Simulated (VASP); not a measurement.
# MgO in VASP: single point with PBE+D3(BJ)

Aim: the single point of MgO with PBE+D3(BJ).

Program: VASP 6.6.1. These are calculated values, not measurements. Logs are shortened: lines on timing, memory, paths and dates and some standing lists are left out, and cuts for length are marked.

**1. The cell of the first run**

The cell holds a slab with vacuum, 2 atoms: a = 3.513 Å, b = 3.513 Å, c = 28.000 Å, α = 90.00°, β = 90.00°, γ = 120.00°.

**2. Single point, PBE+D3(BJ)**

INCAR

```
SYSTEM = MgO
PREC = Accurate
ENCUT = 520
EDIFF = 1E-6
ISMEAR = 0
SIGMA = 0.1
LREAL = .False.
LASPH = .True.
NELM = 120
ALGO = Normal
ISIF = 2
LWAVE = .False.
LCHARG = .False.
LDIPOL = .True.
IDIPOL = 3
DIPOL = 0.5 0.5 0.500
GGA = PE
IVDW = 12
NBANDS = 11
GGA_COMPAT = .False.
NELMDL = -8
```

KPOINTS

```
regular mesh
0
Gamma
  6 6 1
  0 0 0
```

POSCAR

```
MgO
1.0
    3.5129064889      0.0000000000      0.0000000000
   -1.7564532445      3.0422662605      0.0000000000
    0.0000000000      0.0000000000     28.0000000000
Mg O
1 1
Direct
    0.3333333333      0.6666666667      0.5073928571
    0.6666666667      0.3333333333      0.4926071429
```

Potentials or basis: VASP PAW PBE potentials, release 64 (Mg, O).

The run is started by

```
> cat potpaw_PBE.64/Mg/POTCAR potpaw_PBE.64/O/POTCAR > POTCAR
> mpirun -np 1 vasp_std > vasp.out
```

OUTCAR:

```text
SYSTEM = MgO
   PREC = Accurate
   ENCUT = 520
   EDIFF = 1E-6
   ISMEAR = 0
   LREAL = .False.
   LASPH = .True.
   NELM = 120
   ISIF = 2
   GGA = PE
   IVDW = 12
   NELMDL = -8
 IVDW          = 12

 ion  position               nearest neighbor table
   1  0.333  0.667  0.507-   2 2.07   2 2.07   2 2.07
   2  0.667  0.333  0.493-   1 2.07   1 2.07   1 2.07

  LATTYP: Found a hexagonal cell.
 ALAT       =     3.5129064889
 C/A-ratio  =     7.9706078395

  Lattice vectors:

 A1 = (   3.5129064889,   0.0000000000,   0.0000000000)
 A2 = (  -1.7564532445,   3.0422662605,   0.0000000000)
 A3 = (   0.0000000000,   0.0000000000,  28.0000000000)

Analysis of symmetry for initial positions (statically):
=====================================================================
 Subroutine PRICEL returns:
 Original cell was already a primitive cell.

 Routine SETGRP: Setting up the symmetry group for a
 hexagonal supercell.

 Subroutine GETGRP returns: Found  6 space group operations
 (whereof  6 operations were pure point group operations)
 out of a pool of 24 trial point group operations.

The static configuration has the point symmetry C_3v.

Analysis of symmetry for dynamics (positions and initial velocities):
=====================================================================
 Subroutine PRICEL returns:
 Original cell was already a primitive cell.

 Routine SETGRP: Setting up the symmetry group for a
 hexagonal supercell.

 Subroutine GETGRP returns: Found  6 space group operations
 (whereof  6 operations were pure point group operations)
 out of a pool of 24 trial point group operations.

The dynamic configuration has the point symmetry C_3v.

 Subroutine INISYM returns: Found  6 space group operations
 (whereof  6 operations are pure point group operations),
 and found     1 'primitive' translations

----------------------------------------------------------------------------------------

                                     Primitive cell

  volume of cell :     299.2415

  direct lattice vectors                    reciprocal lattice vectors
     3.512906489  0.000000000  0.000000000     0.284664566  0.164351164  0.000000000
    -1.756453245  3.042266260  0.000000000     0.000000000  0.328702327  0.000000000
     0.000000000  0.000000000 28.000000000     0.000000000  0.000000000  0.035714286

  length of vectors
     3.512906489  3.512906489 28.000000000     0.328702327  0.328702327  0.035714286

  position of ions in fractional coordinates (direct lattice)
     0.333333333  0.666666667  0.507392857
     0.666666667  0.333333333  0.492607143

  ion indices of the primitive-cell ions
   primitive index   ion index
                 1           1
                 2           2

----------------------------------------------------------------------------------------

 KPOINTS: regular mesh

Automatic generation of k-mesh.
 Grid dimensions read from file:
 generate k-points for:    6    6    1

 Generating k-lattice:

  Cartesian coordinates                     Fractional coordinates (reciprocal lattice)
     0.047444094  0.027391861  0.000000000     0.166666667  0.000000000  0.000000000
     0.000000000  0.054783721  0.000000000     0.000000000  0.166666667  0.000000000
     0.000000000  0.000000000  0.035714286     0.000000000  0.000000000  1.000000000

  Length of vectors
     0.054783721  0.054783721  0.035714286

  Shift w.r.t. Gamma in fractional coordinates (k-lattice)
     0.000000000  0.000000000  0.000000000

 Subroutine IBZKPT returns following result:
 ===========================================

 Found      7 irreducible k-points:

 Following reciprocal coordinates:
            Coordinates               Weight
  0.000000  0.000000  0.000000      1.000000
  0.166667  0.000000  0.000000      6.000000
  0.333333  0.000000  0.000000      6.000000
  0.500000  0.000000  0.000000      3.000000
  0.166667  0.166667  0.000000      6.000000
  0.333333  0.166667  0.000000     12.000000
  0.333333  0.333333  0.000000      2.000000
   k-points           NKPTS =      7   k-points in BZ     NKDIM =      7   number of bands    NBANDS=     11
   number of dos      NEDOS =    301   number of ions     NIONS =      2
   total plane-waves  NPLWV = 164640
   dimension x,y,z NGX =    28 NGY =   28 NGZ =  210
   dimension x,y,z NGXF=    56 NGYF=   56 NGZF=  420
   ions per type =               1   1
   NGX,Y,Z   is equivalent  to a cutoff of  13.25, 13.25, 12.47 a.u.
   NGXF,Y,Z  is equivalent  to a cutoff of  26.50, 26.50, 24.94 a.u.
 SYSTEM =  MgO
   PREC   = accura    normal or accurate (medium, high low for compatibility)
   ISTART =      0    job   : 0-new  1-cont  2-samecut
   ICHARG =      2    charge: 1-file 2-atom 10-const
   ISPIN  =      1    spin polarized calculation?
   LNONCOLLINEAR =      F non collinear calculations
   LSORBIT =      F    spin-orbit coupling
   LASPH  =      T    aspherical Exc in radial PAW
   ENCUT  =  520.0 eV  38.22 Ry    6.18 a.u.   6.53  6.53 52.06*2*pi/ulx,y,z
   NELM   =    120;   NELMIN=  2; NELMDL= -8     # of ELM steps
   EDIFF  = 0.1E-05   stopping-criterion for ELM
   LREAL  =      F    real-space projection
   EDIFFG = 0.1E-04   stopping-criterion for IOM
   NSW    =      0    number of steps for IOM
   IBRION =     -1    ionic relax: 0-MD 1-quasi-New 2-CG
   NFREE  =      0    steps in history (QN), initial steepest desc. (CG)
   ISIF   =      2    stress and relaxation
   ISYM   =      2    0-nonsym 1-usesym 2-fastsym
   POTIM  = 0.5000    time-step for ionic-motion
   TEBEG  =    0.0;   TEEND  =   0.0 temperature during run
   PSTRESS=    0.0 pullay stress
   NELECT =       8.0000    total number of electrons
   NUPDOWN=      -1.0000    fix difference up-down
   EMIN   =  10.00;   EMAX   =-10.00  energy-range for DOS
   EFERMI =   0.00;   METHOD = LEGACY
   ISMEAR =     0;   SIGMA  =   0.10  broadening in eV -4-tet -1-fermi 0-gaus
   EFERMI_NEDOS =   21; number of points for ismear=-14 and -15
   IALGO  =     38    algorithm
   IMIX   =      4    mixing-type and parameters
     AMIX     =   0.40;   BMIX     =  1.00
     AMIX_MAG =   1.60;   BMIX_MAG =  1.00
  volume/ion in A,a.u.               =     149.62      1009.69
  Fermi-wavevector in a.u.,A,eV,Ry     =   0.489513  0.925045  3.260268  0.239623
  Thomas-Fermi vector in A             =   1.491887
   LORBIT       =      0    0 simple, 1 ext, 2 COOP (PROOUT), +10 PAW based schemes
   GGA     = PE    functional components
   LHFCALC =     F    Hartree Fock is set to
   AEXX    =    0.0000 exact exchange contribution
   IVDW    =    12    specifies the selected vdW correction
   LEPSILON=     F    determine dielectric tensor
   LRPA    =     F    only Hartree local field effects (RPA)
 non-spin polarized calculation
 Gauss-broadening in eV      SIGMA  =   0.10
  energy-cutoff  :      520.00
  volume of cell :      299.24
 maximum number of plane-waves:      8205
 NGX is ok and might be reduce to    28
   NGX = 13   NGY = 13   NGZ =105

 number of electron       7.9999996 magnetization

 dipolmoment           0.000000      0.000000     -0.185173 electrons x Angstroem

 Free energy of the ion-electron system (eV)
  ---------------------------------------------------
  ext. energy  EPLUGINS =         0.00000000
  ---------------------------------------------------
  free energy    TOTEN  =       -10.26906529 eV

  energy without entropy =      -10.26906529  energy(sigma->0) =      -10.26906529

 E-fermi :  -4.6007     XC(G=0):  -1.3586

 val. band max:       -5.0309745868   @ k =   0.3333   0.3333   0.0000
 cond. band min:      -2.9388778436   @ k =   0.0000   0.0000   0.0000
 fundamental gap:      2.0920967432
 Fermi energy:        -4.6007112024

 k-point     1 :       0.0000    0.0000    0.0000
  band No.  band energies     occupation
      1     -20.0749      2.00000
      2      -6.0215      2.00000
      3      -5.2596      2.00000
      4      -5.2596      2.00000
      5      -2.9389      0.00000
      6      -1.0213      0.00000
      7      -0.5602      0.00000
      8       0.3072      0.00000
      9       1.1505      0.00000
     10       1.9634      0.00000
     11       2.2238      0.00000

 k-point     2 :       0.1667    0.0000    0.0000
  band No.  band energies     occupation
      1     -20.0128      2.00000
      2      -6.0366      2.00000
      3      -5.6151      2.00000
      4      -5.3280      2.00000
      5      -2.4355      0.00000
      6      -0.5344      0.00000
      7      -0.0626      0.00000
      8       0.8186      0.00000
      9       1.5704      0.00000
     10       2.3725      0.00000
     11       2.6787      0.00000

 k-point     3 :       0.3333    0.0000    0.0000
  band No.  band energies     occupation
      1     -19.8855      2.00000
      2      -6.7083      2.00000
      3      -5.4595      2.00000
      4      -5.3387      2.00000
      5      -1.3148      0.00000
      6       0.8283      0.00000
      7       1.3172      0.00000
      8       2.1717      0.00000
      9       2.4950      0.00000
     10       3.2816      0.00000
     11       3.6620      0.00000

 k-point     4 :       0.5000    0.0000    0.0000
  band No.  band energies     occupation
      1     -19.8202      2.00000
      2      -7.0248      2.00000
      3      -5.5228      2.00000
      4      -5.1276      2.00000
      5       0.0614      0.00000
      6       0.8333      0.00000
      7       2.9744      0.00000
      8       3.0479      0.00000
      9       3.4281      0.00000
     10       3.5477      0.00000
     11       4.1429      0.00000

 k-point     5 :       0.1667    0.1667    0.0000
  band No.  band energies     occupation
      1     -19.9180      2.00000
      2      -6.4622      2.00000
      3      -5.5370      2.00000
      4      -5.4323      2.00000
      5      -1.6538      0.00000
      6       0.3834      0.00000
      7       0.8727      0.00000
      8       1.7834      0.00000
      9       2.3499      0.00000
     10       3.1842      0.00000
     11       3.5778      0.00000

 k-point     6 :       0.3333    0.1667    0.0000
  band No.  band energies     occupation
      1     -19.8209      2.00000
      2      -6.8188      2.00000
      3      -5.8159      2.00000
      4      -5.1318      2.00000
      5      -0.2879      0.00000
      6       1.8991      0.00000
      7       2.1739      0.00000
      8       2.6459      0.00000
      9       3.5482      0.00000
     10       3.8381      0.00000
     11       4.3825      0.00000

 k-point     7 :       0.3333    0.3333    0.0000
  band No.  band energies     occupation
      1     -19.7887      2.00000
      2      -6.4704      2.00000
      3      -6.4307      2.00000
      4      -5.0310      2.00000
      5       0.8688      0.00000
      6       1.5493      0.00000
      7       2.7651      0.00000
      8       4.3044      0.00000
      9       4.3662      0.00000
     10       4.5142      0.00000
     11       4.6925      0.00000

------------------------ aborting loop because EDIFF is reached ----------------------------------------

 vacuum level on the upper side and lower side of the slab       (xc-potential included)        -1.545         1.531

 Edisp (eV)   -0.14009

 E8    (eV) :    -0.0588

  FORCE on cell =-STRESS in cart. coord.  units (eV):
  Direction    XX          YY          ZZ          XY          YZ          ZX
  --------------------------------------------------------------------------------------
  -------------------------------------------------------------------------------------
  Total      -4.04844    -4.04844    -0.90343     0.00000     0.00000     0.00000
  in kB     -21.67587   -21.67587    -4.83707     0.00000     0.00000     0.00000
  external pressure =      -16.06 kB  Pullay stress =        0.00 kB

 VOLUME and BASIS-vectors are now :
 -----------------------------------------------------------------------------
  energy-cutoff  :      520.00
  volume of cell :      299.24
      direct lattice vectors                 reciprocal lattice vectors
     3.512906489  0.000000000  0.000000000     0.284664566  0.164351164  0.000000000
    -1.756453245  3.042266260  0.000000000     0.000000000  0.328702327  0.000000000
     0.000000000  0.000000000 28.000000000     0.000000000  0.000000000  0.035714286

 POSITION                                       TOTAL-FORCE (eV/Angst)
 -----------------------------------------------------------------------------------
     -0.00000      2.02818     14.20700        -0.000000     -0.000000     -2.153643
      1.75645      1.01409     13.79300         0.000000      0.000000      2.153643
 -----------------------------------------------------------------------------------
    total drift:                               -0.000000      0.000000     -0.000363

  FREE ENERGIE OF THE ION-ELECTRON SYSTEM (eV)
  ---------------------------------------------------
  free  energy   TOTEN  =       -10.4091587333 eV

  energy  without entropy=      -10.4091587332  energy(sigma->0) =      -10.40915873

 vacuum level on the upper side and lower side of the slab        -1.021         2.118
```

Run time: 41 s. Hardware: 1 thread of Intel Xeon 8481C, shared host; peak memory 0.41 GiB.

Results:

* Free energy: -10.4092 eV
* Largest force: 2.154 eV/Å
* Band gap on the k mesh: 2.09 eV (least direct gap 2.32 eV)
* Dispersion energy per atom: -0.070 eV

Forces in eV/Å, atoms in the order of the input:
```
Mg   0.000  0.000 -2.154
O    0.000  0.000  2.154
```
